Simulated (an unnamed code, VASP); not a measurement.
## One calculation of NiSO, two programs

POSCAR

```
NiSO
1.0
    3.4144196443      0.0000000000      0.0000000000
   -1.7072098221      2.9569741511      0.0000000000
    0.0000000000      0.0000000000     29.0965856008
Ni O S
1 1 1
Direct
    0.3333333333      0.6666666667      0.3093971110
    0.6666666667      0.3333333333      0.3383744802
    0.6666666667      0.3333333333      0.2801723390
```

Contents of INCAR.step1:

```
SYSTEM = NiSO
  ALGO = Normal
  DIPOL = 0.5 0.5 0.309
  EDIFF = 1E-5
  ENCUT = 520
  GGA = PE
  IDIPOL = 3
  ISIF = 2
  ISMEAR = 0
  LASPH = .True.
  LCHARG = .False.
  LDIPOL = .True.
  LREAL = .False.
  LWAVE = .True.
  NBANDS = 18
  NELM = 80
  PREC = Accurate
  SIGMA = 0.01
```

File INCAR.step2:

```
SYSTEM = NiSO
  ALGO = Normal
  DIPOL = 0.5 0.5 0.309
  EDIFF = 1E-6
  ENCUT = 520
  GGA = PE
  HFSCREEN = 0.2079
  IDIPOL = 3
  ISIF = 2
  ISMEAR = 0
  ISTART = 1
  LASPH = .True.
  LCHARG = .False.
  LDIPOL = .True.
  LHFCALC = .True.
  LREAL = .False.
  LWAVE = .False.
  NBANDS = 18
  NELM = 80
  PREC = Accurate
  PRECFOCK = Normal
  SIGMA = 0.01
```

The input KPOINTS:

```
k-points
0
Gamma
  6 6 1
  0 0 0
```

Input for the unnamed code:

```yaml
crystal:
  lattice:
    - [3.4144196443, 0.0, 0.0]
    - [-1.7072098221, 2.9569741511, 0.0]
    - [0.0, 0.0, 29.0965856008]
  atoms:
    - { symbol: Ni, position: [0.3333333333, 0.6666666667, 0.309397111] }
    - { symbol: O, position: [0.6666666667, 0.3333333333, 0.3383744802] }
    - { symbol: S, position: [0.6666666667, 0.3333333333, 0.280172339] }
  periodic: [true, true, false]
kpoints:
  mp_grid: { grid: [6, 6, 1] }
  band_path:
    path:
      - [0.0, 0.0, 0.0]
      - [0.5, 0.0, 0.0]
      - [0.3333333333, 0.3333333333, 0.0]
      - [0.1, 0.0, 0.0]
      - [-0.067708, 0.026042, 0.0]
    npoints: 1
hamiltonian:
  xc: hse06
scf:
  occupations: { method: fixed }
  n_extra_bands: 4
output:
  forces: true
  stress: true
  eigenvalues: true
```

Alike in both runs: task single point; functional HSE06; k mesh 6 × 6 × 1; no spin polarisation.

|  | VASP | unnamed code |
| --- | --- | --- |
| version | VASP 6.6.1 | unnamed code |
| potentials or method | VASP PAW PBE potentials, release 64 (Ni, O, S) | plane waves, PAW |
| plane-wave cutoff (eV) | 520 | 420 |
| occupations | gaussian, width 0.01 eV | fixed |
| valence electrons in the cell | 22 | 30 |

```tsv
	VASP	unnamed code	unnamed code less VASP
gap on the k mesh at the Fermi level (eV)	0.28	0.28	+0.003
rms of the force components (eV/Å)	0.381	0.348	-0.0332
```

Atom by atom the forces differ by 0.042 eV/Å (rms over components). VASP's potentials hold 22 valence electrons a cell and the unnamed code's 30, so a difference there can come from the potentials and not from the codes. The unnamed code's warnings: metallic iterate, stress exchange threshold loose, stress scf threshold loose.

How long it took:

- unnamed code: 6.4 min of wall time on 4 threads of an Intel Xeon at 2.5 GHz (Skylake/Cascade Lake), started by `dft run input.yaml --threads 4 --pin off --max-ram 5529MiB --backend cpu --events-out ev --progress --plain --runs-dir out`.

Each time is that of a single run on a host shared with other jobs, which can slow it. A run may also have computed things that aren't shown. The unnamed code was a development build. These times show the scale of the cost.
